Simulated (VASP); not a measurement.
# GaN (Cc) in VASP: further runs

GaN is run at these levels: LDA; tasks: single point.

Program: VASP 6.6.1. These are calculated values, not measurements. Logs are shortened: lines on timing, memory, paths and dates and some standing lists are left out, and cuts for length are marked.

## (1) The cell of the first run

It takes space group Cc (No. 9, monoclinic). The conventional cell has a = 3.180 Å, b = 5.508 Å, c = 5.166 Å, α = 90.00°, β = 90.00°, γ = 90.00°. Ga (site symmetry 1) has 4 N at 1.85 to 2.05 Å within 2.4 Å. Within 2.4 Å of N (site symmetry 1) lie 4 Ga at 1.85 to 2.05 Å.

## (2) Single point, LDA (all Ga atoms moved +0.125 Å, as atom 1 along Cartesian [1 0 0])

INCAR

```
SYSTEM = GaN
ALGO     = Normal         ! electronic algorithm
EDIFF    = 1E-6           ! SCF threshold, eV
ENCUT    = 520            ! plane-wave cutoff, eV
GGA      = CA             ! functional
ISIF     = 2              ! what is computed and relaxed
ISMEAR   = 0              ! smearing method
LASPH    = .True.         ! aspherical terms in the spheres
LCHARG   = .False.        ! write CHGCAR
LREAL    = .False.        ! projectors in reciprocal space
LWAVE    = .False.        ! write WAVECAR
NBANDS   = 26             ! bands
NELM     = 100            ! most SCF steps
PREC     = Accurate       ! precision mode
SIGMA    = 0.05           ! smearing width, eV
```

KPOINTS

```
k-points
0
Gamma
  12 12 6
  0 0 0
```

POSCAR

```
GaN
1.0
    3.1799996605      0.0000000000      0.0000000000
   -1.5899998303      2.7539604900      0.0000000000
    0.0000000000      0.0000000000      5.1660000000
Ga N
2 2
Direct
    0.3726415136      0.6666666667      0.0000000000
    0.7059748470      0.3333333333      0.5000000000
    0.3333333333      0.6666666667      0.3750000000
    0.6666666667      0.3333333333      0.8750000000
```

Potentials or basis: VASP PAW LDA potentials, release 64 (Ga_d, N).

Launch:

```sh
$ cat potpaw_LDA.64/Ga_d/POTCAR potpaw_LDA.64/N/POTCAR > POTCAR
$ mpirun -np 1 vasp_std > vasp.out
```

OUTCAR:

```text
SYSTEM = GaN
   EDIFF = 1E-6
   ENCUT = 520
   GGA = CA
   ISIF = 2
   ISMEAR = 0
   LASPH = .True.
   LREAL = .False.
   NELM = 100
   PREC = Accurate

 ion  position               nearest neighbor table
   1  0.373  0.667  0.000-   4 1.85   3 1.94   4 1.95   4 2.05
   2  0.706  0.333  0.500-   3 1.85   4 1.94   3 1.95   3 2.05
   3  0.333  0.667  0.375-   2 1.85   1 1.94   2 1.95   2 2.05
   4  0.667  0.333  0.875-   1 1.85   2 1.94   1 1.95   1 2.05

  LATTYP: Found a hexagonal cell.
 ALAT       =     3.1799996605
 C/A-ratio  =     1.6245284753

  Lattice vectors:

 A1 = (   3.1799996605,   0.0000000000,   0.0000000000)
 A2 = (  -1.5899998303,   2.7539604900,   0.0000000000)
 A3 = (   0.0000000000,   0.0000000000,   5.1660000000)

Analysis of symmetry for initial positions (statically):
=====================================================================
 Subroutine PRICEL returns:
 Original cell was already a primitive cell.

 Routine SETGRP: Setting up the symmetry group for a
 hexagonal supercell.

 Subroutine GETGRP returns: Found  2 space group operations
 (whereof  1 operations were pure point group operations)
 out of a pool of 24 trial point group operations.

The static configuration has the point symmetry C_1 .
 The point group associated with its full space group is C_1h.

Analysis of symmetry for dynamics (positions and initial velocities):
=====================================================================
 Subroutine PRICEL returns:
 Original cell was already a primitive cell.

 Routine SETGRP: Setting up the symmetry group for a
 hexagonal supercell.

 Subroutine GETGRP returns: Found  2 space group operations
 (whereof  1 operations were pure point group operations)
 out of a pool of 24 trial point group operations.

The dynamic configuration has the point symmetry C_1 .
 The point group associated with its full space group is C_1h.

 Subroutine INISYM returns: Found  2 space group operations
 (whereof  1 operations are pure point group operations),
 and found     1 'primitive' translations

----------------------------------------------------------------------------------------

                                     Primitive cell

  volume of cell :      45.2417

  direct lattice vectors                    reciprocal lattice vectors
     3.179999661  0.000000000  0.000000000     0.314465442  0.181556708  0.000000000
    -1.589999830  2.753960490  0.000000000     0.000000000  0.363113416  0.000000000
     0.000000000  0.000000000  5.166000000     0.000000000  0.000000000  0.193573364

  length of vectors
     3.179999661  3.179999661  5.166000000     0.363113416  0.363113416  0.193573364

  position of ions in fractional coordinates (direct lattice)
     0.372641514  0.666666667  0.000000000
     0.705974847  0.333333333  0.500000000
     0.333333333  0.666666667  0.375000000
     0.666666667  0.333333333  0.875000000

  ion indices of the primitive-cell ions
   primitive index   ion index
                 1           1
                 2           2
                 3           3
                 4           4

----------------------------------------------------------------------------------------

 KPOINTS: k-points

Automatic generation of k-mesh.
 Grid dimensions read from file:
 generate k-points for:   12   12    6

 Generating k-lattice:

  Cartesian coordinates                     Fractional coordinates (reciprocal lattice)
     0.026205454  0.015129726  0.000000000     0.083333333  0.000000000  0.000000000
     0.000000000  0.030259451  0.000000000     0.000000000  0.083333333  0.000000000
     0.000000000  0.000000000  0.032262227     0.000000000  0.000000000  0.166666667

  Length of vectors
     0.030259451  0.030259451  0.032262227

  Shift w.r.t. Gamma in fractional coordinates (k-lattice)
     0.000000000  0.000000000  0.000000000

 Subroutine IBZKPT returns following result:
 ===========================================

 Found    242 irreducible k-points:

 Following reciprocal coordinates:
            Coordinates               Weight
  0.000000  0.000000  0.000000      1.000000
  0.083333  0.000000  0.000000      4.000000
  0.000000  0.083333  0.000000      2.000000
  0.166667  0.000000  0.000000      4.000000
  0.000000  0.166667  0.000000      2.000000
  0.250000  0.000000  0.000000      4.000000
[... 16 lines left out ...]
 -0.083333  0.416667  0.000000      4.000000
 -0.416667  0.333333  0.000000      4.000000
 [... further k-points ...]
   k-points           NKPTS =    242   k-points in BZ     NKDIM =    242   number of bands    NBANDS=     26
   number of dos      NEDOS =    301   number of ions     NIONS =      4
   total plane-waves  NPLWV =  23040
   dimension x,y,z NGX =    24 NGY =   24 NGZ =   40
   dimension x,y,z NGXF=    48 NGYF=   48 NGZF=   80
   ions per type =               2   2
   NGX,Y,Z   is equivalent  to a cutoff of  12.55, 12.55, 12.87 a.u.
   NGXF,Y,Z  is equivalent  to a cutoff of  25.09, 25.09, 25.74 a.u.
 SYSTEM =  GaN
   PREC   = accura    normal or accurate (medium, high low for compatibility)
   ISTART =      0    job   : 0-new  1-cont  2-samecut
   ICHARG =      2    charge: 1-file 2-atom 10-const
   ISPIN  =      1    spin polarized calculation?
   LNONCOLLINEAR =      F non collinear calculations
   LSORBIT =      F    spin-orbit coupling
   LASPH  =      T    aspherical Exc in radial PAW
   ENCUT  =  520.0 eV  38.22 Ry    6.18 a.u.   5.91  5.91  9.61*2*pi/ulx,y,z
   NELM   =    100;   NELMIN=  2; NELMDL= -5     # of ELM steps
   EDIFF  = 0.1E-05   stopping-criterion for ELM
   LREAL  =      F    real-space projection
   EDIFFG = 0.1E-04   stopping-criterion for IOM
   NSW    =      0    number of steps for IOM
   IBRION =     -1    ionic relax: 0-MD 1-quasi-New 2-CG
   NFREE  =      0    steps in history (QN), initial steepest desc. (CG)
   ISIF   =      2    stress and relaxation
   ISYM   =      2    0-nonsym 1-usesym 2-fastsym
   POTIM  = 0.5000    time-step for ionic-motion
   TEBEG  =    0.0;   TEEND  =   0.0 temperature during run
   PSTRESS=    0.0 pullay stress
   NELECT =      36.0000    total number of electrons
   NUPDOWN=      -1.0000    fix difference up-down
   EMIN   =  10.00;   EMAX   =-10.00  energy-range for DOS
   EFERMI =   0.00;   METHOD = LEGACY
   ISMEAR =     0;   SIGMA  =   0.05  broadening in eV -4-tet -1-fermi 0-gaus
   EFERMI_NEDOS =   21; number of points for ismear=-14 and -15
   IALGO  =     38    algorithm
   IMIX   =      4    mixing-type and parameters
     AMIX     =   0.40;   BMIX     =  1.00
     AMIX_MAG =   1.60;   BMIX_MAG =  1.00
  volume/ion in A,a.u.               =      11.31        76.33
  Fermi-wavevector in a.u.,A,eV,Ry     =   1.517036  2.866783 31.312431  2.301399
  Thomas-Fermi vector in A             =   2.626346
   LORBIT       =      0    0 simple, 1 ext, 2 COOP (PROOUT), +10 PAW based schemes
   GGA     = CA    functional components
   LHFCALC =     F    Hartree Fock is set to
   AEXX    =    0.0000 exact exchange contribution
   IVDW    =     0    specifies the selected vdW correction
   LEPSILON=     F    determine dielectric tensor
   LRPA    =     F    only Hartree local field effects (RPA)
 non-spin polarized calculation
 Gauss-broadening in eV      SIGMA  =   0.05
  energy-cutoff  :      520.00
  volume of cell :       45.24
 maximum number of plane-waves:      1236
   NGX = 11   NGY = 11   NGZ = 19

 number of electron      35.9999998 magnetization

 Free energy of the ion-electron system (eV)
  ---------------------------------------------------
  ext. energy  EPLUGINS =         0.00000000
  ---------------------------------------------------
  free energy    TOTEN  =       -27.70402685 eV

  energy without entropy =      -27.70402685  energy(sigma->0) =      -27.70402685

 E-fermi :   5.5534     XC(G=0): -12.1728

 val. band max:        5.3148584186   @ k =   0.0000   0.0000   0.0000
 cond. band min:       7.1727663978   @ k =   0.0000   0.0000   0.0000
 fundamental gap:      1.8579079793
 Fermi energy:         5.5534154614

 k-point     1 :       0.0000    0.0000    0.0000
  band No.  band energies     occupation
      1     -10.8132      2.00000
      2      -9.9017      2.00000
      3      -8.4241      2.00000
      4      -8.3998      2.00000
      5      -8.3593      2.00000
      6      -8.3331      2.00000
[... 18 lines left out ...]
     25      16.9290      0.00000
     26      16.9926      0.00000

 k-point     2 :       0.0833    0.0000    0.0000
  band No.  band energies     occupation
      1     -10.7438      2.00000
      2      -9.8852      2.00000
      3      -8.4171      2.00000
      4      -8.3878      2.00000
      5      -8.3453      2.00000
      6      -8.3207      2.00000
[... 18 lines left out ...]
     25      16.5833      0.00000
     26      17.0924      0.00000

 k-point     3 :       0.0000    0.0833    0.0000
  band No.  band energies     occupation
      1     -10.7433      2.00000
      2      -9.8838      2.00000
      3      -8.4264      2.00000
      4      -8.3833      2.00000
      5      -8.3394      2.00000
      6      -8.3144      2.00000
[... 18 lines left out ...]
     25      16.5369      0.00000
     26      17.1511      0.00000

 k-point     4 :       0.1667    0.0000    0.0000
  band No.  band energies     occupation
      1     -10.5559      2.00000
      2      -9.8453      2.00000
      3      -8.3930      2.00000
      4      -8.3606      2.00000
      5      -8.3176      2.00000
      6      -8.2765      2.00000
[... 18 lines left out ...]
     25      16.4999      0.00000
     26      17.3943      0.00000
[... 496 lines left out ...]
      1     -10.0004      2.00000
      2      -9.7600      2.00000
      3      -8.3522      2.00000
      4      -8.3195      2.00000
      5      -8.2260      2.00000
      6      -8.1847      2.00000
[... 18 lines left out ...]
     25      16.7351      0.00000
     26      18.4789      0.00000

 k-point    23 :      -0.0833    0.4167    0.0000
  band No.  band energies     occupation
      1      -9.9935      2.00000
      2      -9.7443      2.00000
      3      -8.3607      2.00000
      4      -8.3149      2.00000
      5      -8.2211      2.00000
      6      -8.1941      2.00000
[... 18 lines left out ...]
     25      16.7277      0.00000
     26      18.5205      0.00000

 k-point    24 :      -0.4167    0.3333    0.0000
  band No.  band energies     occupation
      1     -10.0007      2.00000
      2      -9.7645      2.00000
      3      -8.3477      2.00000
      4      -8.3173      2.00000
      5      -8.2288      2.00000
      6      -8.1820      2.00000
[... 18 lines left out ...]
     25      16.7252      0.00000
     26      18.4660      0.00000

 [... further k-points ...]
[... 5 lines left out ...]
  --------------------------------------------------------------------------------------
  -------------------------------------------------------------------------------------
  Total       -0.2240235     -0.8207050     -0.4977893      0.0000000      0.0000000     -1.3540043
  in kB       -7.9335015    -29.0642060    -17.6285658      0.0000000      0.0000000    -47.9503132
  external PRESSURE =     -18.2087578 kB  Pullay stress =       0.0000000 kB

 VOLUME and BASIS-vectors are now :
 -----------------------------------------------------------------------------
  energy-cutoff  :      520.00
  volume of cell :       45.24
      direct lattice vectors                 reciprocal lattice vectors
     3.179999661  0.000000000  0.000000000     0.314465442  0.181556708  0.000000000
    -1.589999830  2.753960490  0.000000000     0.000000000  0.363113416  0.000000000
     0.000000000  0.000000000  5.166000000     0.000000000  0.000000000  0.193573364

 POSITION                                       TOTAL-FORCE (eV/Angst)
 -----------------------------------------------------------------------------------
      0.12500      1.83597      0.00000        -1.595554      0.336557      0.119039
      1.71500      0.91799      2.58300        -1.595554     -0.336557      0.119039
     -0.00000      1.83597      1.93725         1.595554      0.355861     -0.119039
      1.59000      0.91799      4.52025         1.595554     -0.355861     -0.119039
 -----------------------------------------------------------------------------------
    total drift:                               -0.000015     -0.000001      0.000337

  FREE ENERGIE OF THE ION-ELECTRON SYSTEM (eV)
  ---------------------------------------------------
  free  energy   TOTEN  =       -27.7040268460 eV

  energy  without entropy=      -27.7040268460  energy(sigma->0) =      -27.70402685
```

Run time: 3.7 min. Hardware: 1 thread of Intel Xeon Platinum 8259CL at 2.50GHz (Skylake/Cascade Lake), shared host; peak memory 0.32 GiB.

Results:

- Free energy: -27.7040 eV
- Pressure: -1.8 GPa
- Largest force: 1.639 eV/Å
- Band gap on the k mesh: 1.86 eV, direct

Forces on the atoms (eV/Å):
```
Ga  -1.596  0.337  0.119
Ga  -1.596 -0.337  0.119
N    1.596  0.356 -0.119
N    1.596 -0.356 -0.119
```

Levels at points of the mesh, in eV from the valence-band top:
```tsv
k point	band 15	band 16	band 17	band 18	band 19	band 20	band 21	band 22
(0.00, 0.00, 0.00)	-1.26	-0.27	-0.08	0.00	1.86	4.05	8.93	9.53
(0.50, 0.00, 0.00)	-4.44	-2.93	-2.46	-1.11	4.71	5.42	5.78	8.36
(0.00, 0.50, 0.00)	-4.48	-2.83	-2.49	-1.04	4.66	5.31	5.76	8.37
(0.00, 0.00, 0.50)	-0.99	-0.99	-0.39	-0.39	4.11	4.11	8.17	8.17
(0.50, 0.00, 0.50)	-2.32	-2.20	-1.96	-1.89	4.03	4.30	7.30	7.74
(0.00, 0.50, 0.50)	-2.38	-2.38	-1.78	-1.78	4.13	4.13	7.46	7.46
```

Caveat: the cell differs from its parent crystal (all Ga atoms moved +0.125 Å, as atom 1 along Cartesian [1 0 0]); forces of over 1 eV/Å act on the atoms, so gaps and moduli don't describe the material at rest.

## (3) Single point, LDA (all Ga atoms moved -0.500 Å, as atom 1 along Cartesian [1 0 0])

INCAR

```
SYSTEM = GaN
PREC     = Accurate       ! precision mode
ENCUT    = 520            ! plane-wave cutoff, eV
EDIFF    = 1E-7           ! SCF threshold, eV
ISMEAR   = 0              ! smearing method
SIGMA    = 0.05           ! smearing width, eV
LREAL    = .False.        ! projectors in reciprocal space
LASPH    = .True.         ! aspherical terms in the spheres
NELM     = 100            ! most SCF steps
ALGO     = Normal         ! electronic algorithm
ISIF     = 2              ! what is computed and relaxed
LWAVE    = .False.        ! write WAVECAR
LCHARG   = .True.         ! write CHGCAR
GGA      = CA             ! functional
LELF     = .True.         ! ELF
LVHAR    = .True.       
NBANDS   = 26             ! bands
```

KPOINTS

```
Automatic mesh
0
Gamma
  12 12 6
  0 0 0
```

Changes to POSCAR since step 2:

```diff
@@ -8,4 +8,4 @@
 Direct
-    0.3726415136      0.6666666667      0.0000000000
-    0.7059748470      0.3333333333      0.5000000000
+    0.1761006121      0.6666666667      0.0000000000
+    0.5094339455      0.3333333333      0.5000000000
     0.3333333333      0.6666666667      0.3750000000
```

Potentials or basis: VASP PAW LDA potentials, release 64 (Ga_d, N).

Launch:

```sh
$ cat potpaw_LDA.64/Ga_d/POTCAR potpaw_LDA.64/N/POTCAR > POTCAR
$ mpirun -np 1 vasp_std > vasp.out
```

Run time: 2.9 min. Hardware: 1 thread of Intel Xeon Platinum 8259CL at 2.50GHz (Skylake/Cascade Lake), shared host; peak memory 0.32 GiB.

The run converged. Its results:

* Free energy: -24.1647 eV
* Pressure: 26.1 GPa
* Largest force: 11.778 eV/Å
* Band gap on the k mesh: 1.72 eV, direct

Forces on the atoms (eV/Å):
```
Ga   8.683  6.351  4.473
Ga   8.683 -6.351  4.473
N   -8.683  6.583 -4.473
N   -8.683 -6.583 -4.473
```

Stress tensor (GPa, compression positive):
```
44.05  0.00 29.46
 0.00 26.24  0.00
29.46  0.00  7.91
```

Levels at points of the mesh, in eV from the valence-band top:
```csv
k point,band 14,band 15,band 16,band 17,band 18,band 19,band 20,band 21,band 22,band 23
"(0.00, 0.00, 0.00)",-2.14,-1.60,-0.21,-0.09,0.00,1.72,3.67,8.15,9.15,9.57
"(0.50, 0.00, 0.00)",-5.31,-4.29,-3.09,-2.56,-1.08,3.89,5.09,5.54,7.70,9.47
"(0.00, 0.50, 0.00)",-5.60,-4.76,-2.88,-1.85,-0.57,3.37,4.33,5.16,7.78,9.80
"(0.00, 0.00, 0.50)",-4.30,-1.60,-1.60,-0.12,-0.12,3.96,3.96,7.51,7.51,9.25
"(0.50, 0.00, 0.50)",-6.15,-2.93,-2.58,-1.60,-1.49,3.33,4.23,6.26,7.68,8.79
"(0.00, 0.50, 0.50)",-7.02,-2.99,-2.99,-1.04,-1.04,3.51,3.51,6.55,6.55,9.36
```

Caveat: the cell differs from its parent crystal (all Ga atoms moved -0.500 Å, as atom 1 along Cartesian [1 0 0]); forces of over 1 eV/Å act on the atoms, so gaps and moduli don't describe the material at rest.
